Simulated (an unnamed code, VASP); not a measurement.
Sn3PbS4 in VASP and in the unnamed code

```
CELL_PARAMETERS angstrom
-0.00019 -4.07910 -0.00092
-6.15973 -0.00003 -0.01297
0.06408 -0.00201 -8.28512
ATOMIC_POSITIONS crystal
Sn 0.99950 0.20062 0.60376
Sn 0.49998 0.70715 0.88532
Sn 0.49991 0.80007 0.38942
Pb 0.00049 0.30390 0.10746
S 0.49952 0.12219 0.81829
S 0.50023 0.38037 0.33385
S 0.00019 0.86338 0.18161
S 0.00018 0.62231 0.68029
```

Change from the starting cell: cell x1, atoms moved at random (sigma 0.15 Å) and cell strained at random (1.5 %), then relaxed without symmetry.

Alike in both runs: functional PBE; k mesh 4 × 2 × 2; occupations gaussian, width 0.1 eV; no spin polarisation.

The unnamed code relaxed the structure, and its values are those at the end. VASP's run is a single point on that final structure, the one shown.

|  | VASP | unnamed code |
| --- | --- | --- |
| version | VASP 6.6.1 | unnamed code |
| potentials or method | VASP PAW PBE potentials, release 64 (Sn_d, Pb_d, S) | scalar-relativistic, plane waves, PAW |
| plane-wave cutoff (eV) | 520 | 420 |
| valence electrons in the cell | 80 | 80 |

```csv
,VASP,unnamed code,unnamed code less VASP
gap on the k mesh at the Fermi level (eV),0.46,0.46,+0.005
least direct gap on the mesh (eV),0.77,0.79,+0.012
pressure (GPa),-0.1,0.0,+0.05
rms of the force components (eV/Å),0.006,0.006,0.0000
```

The functional is the same, so the differences come from potentials, cutoffs and numerics.

The k mesh is coarse, so the values compare programs but aren't converged. Neither program's run includes spin-orbit coupling.

How long it took:

- unnamed code: 24 s of wall time on 4 threads of an AMD EPYC 7R43 (Zen 3), started by `dft run input.yaml --threads 4 --pin off --max-ram 8192MiB --backend cpu --events-out ev --progress --plain --runs-dir out`.

Each time is that of a single run on a host shared with other jobs, which can slow it. The unnamed code's time covers its whole relaxation, of 8 steps. The unnamed code was a development build. These times show the scale of the cost.
